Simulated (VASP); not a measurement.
# AlP in VASP: single point with PBE

Aim: the single point of AlP with PBE.

All numbers are computed with VASP 6.6.1; they aren't measurements. Logs are shortened: lines on timing, memory, paths and dates and some standing lists are left out, and cuts for length are marked.

**1. The cell of the first run**

The typed cell holds 8 atoms: a = 3.909 Å, b = 6.722 Å, c = 6.723 Å, α = 108.86°, β = 89.99°, γ = 90.00°.

**2. Single point, PBE**

File INCAR:

```
PREC = Accurate
ENCUT = 500
EDIFF = 1E-6
ISMEAR = 0
SIGMA = 0.1
LREAL = False
LASPH = True
NELM = 120
ALGO = Normal
ISIF = 2
LWAVE = False
LCHARG = False
GGA = PE
NBANDS = 26
GGA_COMPAT = False
```

File KPOINTS:

```
regular mesh
0
Gamma
  4 2 2
```

File POSCAR:

```
AlP
1.0
   -2.7640532507     -0.0002420879     -2.7634993243
   -2.7644700364     -5.4684817656      2.7648690058
   -2.7662427420      5.4686402296      2.7647858044
Al P
4 4
Direct
   -0.0000540628      0.7498850149      0.2500544716
    0.4999232014      0.2499374615      0.2501055797
    0.4999801863      0.7499397292      0.7500938853
   -0.0000745447      0.2498928511      0.7500602735
    0.5000579846      0.8751018846      0.1249378492
    0.0000279664      0.3750637394      0.1249087556
    0.0001022436      0.8750755829      0.6248956067
    0.5000370251      0.3751037364      0.6249435784
```

Potentials or basis: VASP PAW PBE potentials, release 64 (Al, P).

Command:

```sh
$ cat potpaw_PBE.64/Al/POTCAR potpaw_PBE.64/P/POTCAR > POTCAR
$ mpirun -np 1 vasp_std > vasp.out
```

OUTCAR:

```text
PREC = Accurate
   ENCUT = 500
   EDIFF = 1E-6
   ISMEAR = 0
   LREAL = False
   LASPH = True
   NELM = 120
   ISIF = 2
   GGA = PE

 ion  position               nearest neighbor table
   1  1.000  0.750  0.250-   6 2.38   7 2.38   5 2.39   5 2.39
   2  0.500  0.250  0.250-   5 2.38   8 2.38   6 2.39   6 2.39
   3  0.500  0.750  0.750-   8 2.38   5 2.38   7 2.39   7 2.39
   4  1.000  0.250  0.750-   7 2.38   6 2.38   8 2.39   8 2.39
   5  0.500  0.875  0.125-   2 2.38   3 2.38   1 2.39   1 2.39
   6  0.000  0.375  0.125-   1 2.38   4 2.38   2 2.39   2 2.39
   7  0.000  0.875  0.625-   4 2.38   1 2.38   3 2.39   3 2.39
   8  0.500  0.375  0.625-   3 2.38   2 2.38   4 2.39   4 2.39

  LATTYP: Found a triclinic cell.
 ALAT       =     7.8208609617
 B/A-ratio  =     0.8595513636
 C/A-ratio  =     0.4997621049
 COS(alpha) =     0.0000667025
 COS(beta)  =     0.0001958646
 COS(gamma) =     0.5815934557

  Lattice vectors:

 A1 = (   5.5307127784,  -0.0001584640,  -5.5296548102)
 A2 = (   2.7644700364,   5.4684817656,  -2.7648690058)
 A3 = (   2.7640532507,   0.0002420879,   2.7634993243)

Analysis of symmetry for initial positions (statically):
=====================================================================
 Subroutine PRICEL returns:
 Original cell was already a primitive cell.

 Routine SETGRP: Setting up the symmetry group for a
 triclinic supercell.

 Subroutine GETGRP returns: Found  1 space group operations
 (whereof  1 operations were pure point group operations)
 out of a pool of  2 trial point group operations.

The static configuration has the point symmetry C_1 .

Analysis of symmetry for dynamics (positions and initial velocities):
=====================================================================
 Subroutine PRICEL returns:
 Original cell was already a primitive cell.

 Routine SETGRP: Setting up the symmetry group for a
 triclinic supercell.

 Subroutine GETGRP returns: Found  1 space group operations
 (whereof  1 operations were pure point group operations)
 out of a pool of  2 trial point group operations.

The dynamic configuration has the point symmetry C_1 .

 Subroutine INISYM returns: Found  1 space group operations
 (whereof  1 operations are pure point group operations),
 and found     1 'primitive' translations

----------------------------------------------------------------------------------------

                                     Primitive cell

  volume of cell :     167.1651

  direct lattice vectors                    reciprocal lattice vectors
    -2.764053251 -0.000242088 -2.763499324    -0.180894589 -0.000030696 -0.180929198
    -2.764470036 -5.468481766  2.764869006    -0.090401154 -0.091445696  0.090427285
    -2.766242742  5.468640230  2.764785804    -0.090406542  0.091417766  0.090416656

  length of vectors
     3.908569936  6.722431705  6.723255567     0.255848056  0.157199802  0.157180541

  position of ions in fractional coordinates (direct lattice)
     0.999945937  0.749885015  0.250054472
     0.499923201  0.249937461  0.250105580
     0.499980186  0.749939729  0.750093885
     0.999925455  0.249892851  0.750060273
     0.500057985  0.875101885  0.124937849
     0.000027966  0.375063739  0.124908756
     0.000102244  0.875075583  0.624895607
     0.500037025  0.375103736  0.624943578

  ion indices of the primitive-cell ions
   primitive index   ion index
                 1           1
                 2           2
                 3           3
                 4           4
                 5           5
                 6           6
                 7           7
                 8           8

----------------------------------------------------------------------------------------

 KPOINTS: regular mesh

Automatic generation of k-mesh.
 Grid dimensions read from file:
 generate k-points for:    4    2    2

 Generating k-lattice:

  Cartesian coordinates                     Fractional coordinates (reciprocal lattice)
    -0.045223647 -0.000007674 -0.045232299     0.250000000  0.000000000  0.000000000
    -0.045200577 -0.045722848  0.045213643     0.000000000  0.500000000 -0.000000000
    -0.045203271  0.045708883  0.045208328     0.000000000  0.000000000  0.500000000

  Length of vectors
     0.063962014  0.078599901  0.078590270

  Shift w.r.t. Gamma in fractional coordinates (k-lattice)
     0.000000000  0.000000000  0.000000000

 Subroutine IBZKPT returns following result:
 ===========================================

 Found     12 irreducible k-points:

 Following reciprocal coordinates:
            Coordinates               Weight
  0.000000  0.000000  0.000000      1.000000
  0.250000  0.000000  0.000000      2.000000
  0.500000  0.000000  0.000000      1.000000
 -0.000000  0.500000  0.000000      1.000000
  0.250000  0.500000  0.000000      2.000000
  0.500000  0.500000  0.000000      1.000000
 -0.000000 -0.000000  0.500000      1.000000
  0.250000 -0.000000  0.500000      2.000000
  0.500000 -0.000000  0.500000      1.000000
 -0.000000  0.500000  0.500000      1.000000
  0.250000  0.500000  0.500000      2.000000
  0.500000  0.500000  0.500000      1.000000
   k-points           NKPTS =     12   k-points in BZ     NKDIM =     12   number of bands    NBANDS=     26
   number of dos      NEDOS =    301   number of ions     NIONS =      8
   total plane-waves  NPLWV =  75000
   dimension x,y,z NGX =    30 NGY =   50 NGZ =   50
   dimension x,y,z NGXF=    60 NGYF=  100 NGZF=  100
   ions per type =               4   4
   NGX,Y,Z   is equivalent  to a cutoff of  12.76, 12.37, 12.36 a.u.
   NGXF,Y,Z  is equivalent  to a cutoff of  25.52, 24.73, 24.73 a.u.
 SYSTEM =  unknown system
   PREC   = accura    normal or accurate (medium, high low for compatibility)
   ISTART =      0    job   : 0-new  1-cont  2-samecut
   ICHARG =      2    charge: 1-file 2-atom 10-const
   ISPIN  =      1    spin polarized calculation?
   LNONCOLLINEAR =      F non collinear calculations
   LSORBIT =      F    spin-orbit coupling
   LASPH  =      T    aspherical Exc in radial PAW
   ENCUT  =  500.0 eV  36.75 Ry    6.06 a.u.   7.13 12.26 12.26*2*pi/ulx,y,z
   NELM   =    120;   NELMIN=  2; NELMDL= -5     # of ELM steps
   EDIFF  = 0.1E-05   stopping-criterion for ELM
   LREAL  =      F    real-space projection
   EDIFFG = 0.1E-04   stopping-criterion for IOM
   NSW    =      0    number of steps for IOM
   IBRION =     -1    ionic relax: 0-MD 1-quasi-New 2-CG
   NFREE  =      0    steps in history (QN), initial steepest desc. (CG)
   ISIF   =      2    stress and relaxation
   ISYM   =      2    0-nonsym 1-usesym 2-fastsym
   POTIM  = 0.5000    time-step for ionic-motion
   TEBEG  =    0.0;   TEEND  =   0.0 temperature during run
   PSTRESS=    0.0 pullay stress
   NELECT =      32.0000    total number of electrons
   NUPDOWN=      -1.0000    fix difference up-down
   EMIN   =  10.00;   EMAX   =-10.00  energy-range for DOS
   EFERMI =   0.00;   METHOD = LEGACY
   ISMEAR =     0;   SIGMA  =   0.10  broadening in eV -4-tet -1-fermi 0-gaus
   EFERMI_NEDOS =   21; number of points for ismear=-14 and -15
   IALGO  =     38    algorithm
   IMIX   =      4    mixing-type and parameters
     AMIX     =   0.40;   BMIX     =  1.00
     AMIX_MAG =   1.60;   BMIX_MAG =  1.00
  volume/ion in A,a.u.               =      20.90       141.01
  Fermi-wavevector in a.u.,A,eV,Ry     =   0.943502  1.782961 12.111861  0.890197
  Thomas-Fermi vector in A             =   2.071216
   LORBIT       =      0    0 simple, 1 ext, 2 COOP (PROOUT), +10 PAW based schemes
   GGA     = PE    functional components
   LHFCALC =     F    Hartree Fock is set to
   AEXX    =    0.0000 exact exchange contribution
   IVDW    =     0    specifies the selected vdW correction
   LEPSILON=     F    determine dielectric tensor
   LRPA    =     F    only Hartree local field effects (RPA)
 non-spin polarized calculation
 Gauss-broadening in eV      SIGMA  =   0.10
  energy-cutoff  :      500.00
  volume of cell :      167.17
 maximum number of plane-waves:      4266
 NGX is ok and might be reduce to    30
   NGX = 15   NGY = 25   NGZ = 25

 number of electron      32.0000005 magnetization

 Free energy of the ion-electron system (eV)
  ---------------------------------------------------
  ext. energy  EPLUGINS =         0.00000000
  ---------------------------------------------------
  free energy    TOTEN  =       -41.35021303 eV

  energy without entropy =      -41.35021303  energy(sigma->0) =      -41.35021303

 E-fermi :   4.8585     XC(G=0):  -9.0992

 val. band max:        4.3882101012   @ k =   0.0000   0.0000   0.0000
 cond. band min:       5.9398361129   @ k =   0.0000   0.0000   0.0000
 fundamental gap:      1.5516260117
 Fermi energy:         4.8585449601

 k-point     1 :       0.0000    0.0000    0.0000
  band No.  band energies     occupation
      1      -7.0023      2.00000
      2      -5.3864      2.00000
      3      -5.3856      2.00000
      4      -4.7222      2.00000
      5      -1.0646      2.00000
      6      -1.0643      2.00000
[... 18 lines left out ...]
     25       9.1102      0.00000
     26       9.1113      0.00000

 k-point     2 :       0.2500    0.0000    0.0000
  band No.  band energies     occupation
      1      -6.5679      2.00000
      2      -5.0887      2.00000
      3      -5.0880      2.00000
      4      -4.7653      2.00000
      5      -0.7298      2.00000
      6      -0.7295      2.00000
[... 18 lines left out ...]
     25       9.3405      0.00000
     26      10.2801      0.00000

 k-point     3 :       0.5000    0.0000    0.0000
  band No.  band energies     occupation
      1      -5.5017      2.00000
      2      -5.5016      2.00000
      3      -4.7124      2.00000
      4      -4.7123      2.00000
      5      -0.5187      2.00000
      6      -0.5186      2.00000
[... 18 lines left out ...]
     25      10.4828      0.00000
     26      10.5137      0.00000

 k-point     4 :      -0.0000    0.5000    0.0000
  band No.  band energies     occupation
      1      -6.3653      2.00000
      2      -6.3652      2.00000
      3      -5.1179      2.00000
      4      -5.1178      2.00000
      5      -0.4616      2.00000
      6      -0.4615      2.00000
[... 18 lines left out ...]
     25       9.5376      0.00000
     26       9.5378      0.00000

 k-point     5 :       0.2500    0.5000    0.0000
  band No.  band energies     occupation
      1      -5.9712      2.00000
      2      -5.9709      2.00000
      3      -4.9480      2.00000
      4      -4.9477      2.00000
      5      -0.3986      2.00000
      6      -0.3981      2.00000
[... 18 lines left out ...]
     25       9.8436      0.00000
     26       9.8457      0.00000

 k-point     6 :       0.5000    0.5000    0.0000
  band No.  band energies     occupation
      1      -5.1358      2.00000
      2      -5.1357      2.00000
      3      -5.1353      2.00000
      4      -5.1352      2.00000
      5      -0.4750      2.00000
      6      -0.4749      2.00000
[... 18 lines left out ...]
     25      11.0905      0.00000
     26      11.0908      0.00000

 k-point     7 :      -0.0000   -0.0000    0.5000
  band No.  band energies     occupation
      1      -6.3656      2.00000
      2      -6.3655      2.00000
      3      -5.1174      2.00000
      4      -5.1173      2.00000
      5      -0.4622      2.00000
      6      -0.4621      2.00000
[... 18 lines left out ...]
     25       9.5369      0.00000
     26       9.5370      0.00000

 k-point     8 :       0.2500   -0.0000    0.5000
  band No.  band energies     occupation
      1      -5.9714      2.00000
      2      -5.9711      2.00000
      3      -4.9475      2.00000
      4      -4.9474      2.00000
      5      -0.3994      2.00000
      6      -0.3980      2.00000
[... 18 lines left out ...]
     25       9.8431      0.00000
     26       9.8447      0.00000

 k-point     9 :       0.5000   -0.0000    0.5000
  band No.  band energies     occupation
      1      -5.1358      2.00000
      2      -5.1356      2.00000
      3      -5.1355      2.00000
      4      -5.1353      2.00000
      5      -0.4749      2.00000
      6      -0.4746      2.00000
[... 18 lines left out ...]
     25      11.0918      0.00000
     26      11.0919      0.00000

 k-point    10 :      -0.0000    0.5000    0.5000
  band No.  band energies     occupation
      1      -6.1349      2.00000
      2      -6.1347      2.00000
      3      -5.5028      2.00000
      4      -5.5026      2.00000
      5       0.0842      2.00000
      6       0.0847      2.00000
[... 18 lines left out ...]
     25      10.4764      0.00000
     26      10.4769      0.00000

 k-point    11 :       0.2500    0.5000    0.5000
  band No.  band energies     occupation
      1      -5.8101      2.00000
      2      -5.8099      2.00000
      3      -5.1818      2.00000
      4      -5.1813      2.00000
      5      -0.2047      2.00000
      6      -0.2038      2.00000
[... 18 lines left out ...]
     25      10.1003      0.00000
     26      10.1025      0.00000

 k-point    12 :       0.5000    0.5000    0.5000
  band No.  band energies     occupation
      1      -5.3852      2.00000
      2      -5.3849      2.00000
      3      -4.7610      2.00000
      4      -4.7603      2.00000
      5      -1.0621      2.00000
      6      -1.0603      2.00000
[... 18 lines left out ...]
     25       9.2039      0.00000
     26       9.2041      0.00000

------------------------ aborting loop because EDIFF is reached ----------------------------------------

  FORCE on cell =-STRESS in cart. coord.  units (eV):
  Direction    XX          YY          ZZ          XY          YZ          ZX
  --------------------------------------------------------------------------------------
  -------------------------------------------------------------------------------------
  Total       -0.1042205     -0.0761361     -0.0904251      0.0035591     -0.0149541      0.0536817
  in kB       -0.9988918     -0.7297189     -0.8666707      0.0341117     -0.1433258      0.5145071
  external PRESSURE =      -0.8650938 kB  Pullay stress =       0.0000000 kB

 VOLUME and BASIS-vectors are now :
 -----------------------------------------------------------------------------
  energy-cutoff  :      500.00
  volume of cell :      167.17
      direct lattice vectors                 reciprocal lattice vectors
    -2.764053251 -0.000242088 -2.763499324    -0.180894589 -0.000030696 -0.180929198
    -2.764470036 -5.468481766  2.764869006    -0.090401154 -0.091445696  0.090427285
    -2.766242742  5.468640230  2.764785804    -0.090406542  0.091417766  0.090416656

 POSITION                                       TOTAL-FORCE (eV/Angst)
 -----------------------------------------------------------------------------------
     -5.52865     -2.73352      0.00133        -0.004079      0.003205     -0.001296
     -2.76461      0.00084      0.00100        -0.003171      0.004067     -0.001964
     -5.53010      0.00084      2.76564        -0.003679      0.003967     -0.001921
     -5.52952      2.73503      0.00138        -0.004269      0.003543     -0.001203
     -4.14699     -4.10236      1.38306         0.003989     -0.003840      0.001307
     -1.38246     -1.36795      1.38227         0.003443     -0.003905      0.001469
     -4.14802     -1.36801      4.14689         0.004097     -0.003098      0.002153
     -4.14784      1.36622      1.38310         0.003669     -0.003940      0.001454
 -----------------------------------------------------------------------------------
    total drift:                               -0.000000     -0.000014     -0.000008

  FREE ENERGIE OF THE ION-ELECTRON SYSTEM (eV)
  ---------------------------------------------------
  free  energy   TOTEN  =       -41.3502130310 eV

  energy  without entropy=      -41.3502130310  energy(sigma->0) =      -41.35021303
```

Wall time 46 s (1 thread of AMD EPYC 7R43 (Zen 3), shared host); peak memory 0.22 GiB.

Results:

```
Free energy            : -41.3502 eV
Pressure               : -0.1 GPa
Largest force          : 0.006 eV/Å
Band gap on the k mesh : 1.55 eV
```

Forces in eV/Å, atoms in the order of the input:
```
Al  -0.004  0.003 -0.001
Al  -0.003  0.004 -0.002
Al  -0.004  0.004 -0.002
Al  -0.004  0.004 -0.001
P    0.004 -0.004  0.001
P    0.003 -0.004  0.001
P    0.004 -0.003  0.002
P    0.004 -0.004  0.001
```

Levels at points of the mesh, in eV from the valence-band top:
```csv
k point,band 12,band 13,band 14,band 15,band 16,band 17,band 18,band 19,band 20,band 21
"(0.00, 0.00, 0.00)",-0.74,-0.74,-0.06,-0.05,0.00,1.55,2.37,2.67,2.67,3.04
"(0.50, 0.00, 0.00)",-2.77,-2.75,-2.75,-0.91,-0.91,3.63,3.63,4.35,4.35,5.84
"(0.00, 0.50, 0.00)",-1.59,-0.50,-0.50,-0.44,-0.44,2.72,2.72,3.18,3.18,5.04
"(0.50, 0.50, 0.00)",-2.64,-1.52,-1.52,-1.52,-1.52,2.78,2.78,2.78,2.78,5.24
"(0.00, 0.00, 0.50)",-1.59,-0.50,-0.50,-0.44,-0.44,2.72,2.72,3.18,3.18,5.04
"(0.50, 0.00, 0.50)",-2.64,-1.52,-1.52,-1.52,-1.52,2.78,2.78,2.78,2.78,5.25
"(0.00, 0.50, 0.50)",-1.33,-1.32,-1.32,-0.90,-0.90,2.78,2.78,3.64,3.64,4.01
"(0.50, 0.50, 0.50)",-2.06,-0.83,-0.83,-0.74,-0.74,1.61,1.61,2.47,2.47,2.67
```

Caveat: the k points lie up to 0.49 Å⁻¹ apart. A k mesh can miss the band edges.
